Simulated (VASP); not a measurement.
Wanted: the native input for a VASP 6.6.1 run.

| Item | Value |
| --- | --- |
| Task | single point |
| Functional | r2SCAN |
| Potentials or basis | VASP PAW PBE potentials, release 64 (Li_sv, Nb_sv, O) |
| Cutoff | 520 eV |
| k mesh | 6 × 6 × 6 |
| Occupations | gaussian, width 0.02 eV |
| Spin | no spin polarisation |
| Dipole correction | no |
| Further INCAR settings | ALGO = Normal; EDIFF = 1e-06; NBANDS = 45 |

LiNbO3:

```xyz
10
Lattice="2.6209 1.5132 4.8200 -2.6209 1.5132 4.8200 0.0000 -3.0263 4.8200" Properties=species:S:1:pos:R:3 pbc="T T T"
Li    0.0000    0.0000    5.1587
Li    0.0000    0.0000    9.3014
Nb    0.0000    0.0000    2.0880
Nb    0.0000    0.0000   12.3720
O    -1.0351    1.6593    8.3401
O    -0.9194   -1.7260    8.3401
O     1.9545    0.0668    8.3401
O     1.0351   -1.6593    6.1200
O     0.9194    1.7260    6.1200
O    -1.9545   -0.0668    6.1200
```

One way to write it, as run:

POSCAR

```
LiNbO3
1.0
    2.6208813133      1.5131665317      4.8200090133
   -2.6208813133      1.5131665317      4.8200090133
    0.0000000000     -3.0263330635      4.8200090133
Li Nb O
2 2 6
Direct
    0.3567531372      0.3567531372      0.3567531372
    0.6432468628      0.6432468628      0.6432468628
    0.1443972099      0.1443972099      0.1443972099
    0.8556027901      0.8556027901      0.8556027901
    0.5620545851      0.9569949755      0.2112503356
    0.2112503356      0.5620545851      0.9569949755
    0.9569949755      0.2112503356      0.5620545851
    0.4379454149      0.0430050245      0.7887496644
    0.7887496644      0.4379454149      0.0430050245
    0.0430050245      0.7887496644      0.4379454149
```

INCAR.step1

```
SYSTEM = LiNbO3
PREC     = Accurate       ! precision mode
ENCUT    = 520            ! plane-wave cutoff, eV
ISMEAR   = 0              ! smearing method
SIGMA    = 0.02           ! smearing width, eV
LREAL    = .False.        ! projectors in reciprocal space
LASPH    = .True.         ! aspherical terms in the spheres
NELM     = 80             ! most SCF steps
NBANDS   = 45             ! bands
GGA      = PE             ! functional
ALGO     = Normal         ! electronic algorithm
EDIFF    = 1E-4           ! SCF threshold, eV
LWAVE    = .True.         ! write WAVECAR
LCHARG   = .False.        ! write CHGCAR
```

INCAR.step2

```
SYSTEM = LiNbO3
PREC     = Accurate       ! precision mode
ENCUT    = 520            ! plane-wave cutoff, eV
EDIFF    = 1E-6           ! SCF threshold, eV
ISMEAR   = 0              ! smearing method
SIGMA    = 0.02           ! smearing width, eV
LREAL    = .False.        ! projectors in reciprocal space
LASPH    = .True.         ! aspherical terms in the spheres
NELM     = 80             ! most SCF steps
ALGO     = Normal         ! electronic algorithm
ISIF     = 2              ! what is computed and relaxed
LWAVE    = .False.        ! write WAVECAR
LCHARG   = .False.        ! write CHGCAR
METAGGA  = R2SCAN         ! meta-GGA
LMIXTAU  = .True.       
NBANDS   = 45             ! bands
ISTART   = 1
```

KPOINTS

```
Automatic mesh
0
Gamma
  6 6 6
  0 0 0
```

Potentials or basis: VASP PAW PBE potentials, release 64 (Li_sv, Nb_sv, O).

The run is started by

```sh
$ cat potpaw_PBE.64/Li_sv/POTCAR potpaw_PBE.64/Nb_sv/POTCAR potpaw_PBE.64/O/POTCAR > POTCAR
$ cp INCAR.step1 INCAR
$ mpirun -np 1 vasp_std > vasp.out
$ cp INCAR.step2 INCAR
$ mpirun -np 1 vasp_std > vasp.out
```

Results of the run:

```
Largest force          : 0.056 eV/Å
Band gap on the k mesh : 4.43 eV
```

Caveat: the PAW data sets were made with another functional, which shifts forces and pressure a little.

Run time: 11 min on 1 thread of Intel(R) Xeon(R) 6975P-C (Granite Rapids), with other jobs on the host, peak memory 0.39 GiB.
